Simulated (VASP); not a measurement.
A run of VASP 6.6.1:

Contents of INCAR:

```
SYSTEM = AlC
PREC = Accurate
ENCUT = 600
EDIFF = 1E-7
ISMEAR = 0
SIGMA = 0.1
LREAL = .FALSE.
LASPH = .TRUE.
NELM = 120
ALGO = Normal
ISIF = 3
LWAVE = .FALSE.
LCHARG = .FALSE.
GGA = PE
IBRION = 2
NSW = 90
EDIFFG = -0.04
GGA_COMPAT = .FALSE.
NELMIN = 4
```

KPOINTS

```
Automatic mesh
0
G
  6 6 6
  0 0 0
```

File POSCAR:

```
AlC
1.0
    0.0000000000      2.4739813400      2.4739813400
    2.4739813400      0.0000000000      2.4739813400
    2.4739813400      2.4739813400      0.0000000000
Al C
1 1
Direct
    0.0000000000      0.0000000000      0.0000000000
    0.2500000000      0.2500000000      0.2500000000
```

Potentials or basis: VASP PAW PBE potentials, release 64 (Al, C).

The run is started by

```bash
$ cat potpaw_PBE.64/Al/POTCAR potpaw_PBE.64/C/POTCAR > POTCAR
$ mpirun -np 1 vasp_std > vasp.out
```

Hardware: 1 thread of Intel Xeon 8481C, on a shared host.

Problem. Estimate the wall time of this run.

Solution. Wall time 19 s on 1 thread of Intel Xeon 8481C, on a shared host, peak memory 0.15 GiB. Counts: scf iterations 31, k points 16, ion steps 3.
